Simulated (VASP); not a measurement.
NiAu, 2 atoms in the cell. The structure is trigonal, space group R-3m (No. 166). The conventional cell has a = 2.766 Å, b = 2.766 Å, c = 12.647 Å, α = 90.00°, β = 90.00°, γ = 120.00°. Ni (site symmetry -3m) has 6 Au at 2.64 Å and 6 Ni at 2.77 Å within 3.5 Å. Within 3.5 Å of Au (site symmetry -3m) lie 6 Ni at 2.64 Å and 6 Au at 2.77 Å. 

| Item | Value |
| --- | --- |
| Program | VASP 6.6.1 |
| Task | electric field gradients |
| Functional | PBEsol |
| Potentials or basis | VASP PAW PBE potentials, release 64 (Ni_sv_GW, Au_sv_GW) |
| Cutoff | 510 eV |
| k mesh | 18 × 18 × 18 |
| Occupations | fermi-dirac, width 0.15 eV |
| Spin | no spin polarisation |
| Dipole correction | no |
| Further INCAR settings | ALGO = Normal; EDIFF = 1e-08; NBANDS = 26 |

Potentials or basis: VASP PAW PBE potentials, release 64 (Ni_sv_GW, Au_sv_GW).

Command:

```console
$ cat potpaw_PBE.64/Ni_sv_GW/POTCAR potpaw_PBE.64/Au_sv_GW/POTCAR > POTCAR
$ mpirun -np 1 vasp_std > vasp.out
```

Hardware: 1 thread of Intel(R) Xeon(R) Platinum 8259CL CPU @ 2.50GHz (Skylake/Cascade Lake), on a shared host.

Question: Estimate the wall time of this run.

Answer: Wall time 26 min on 1 thread of Intel(R) Xeon(R) Platinum 8259CL CPU @ 2.50GHz (Skylake/Cascade Lake), with other jobs on the host, peak memory 0.63 GiB. Counts: scf iterations 16, k points 580.
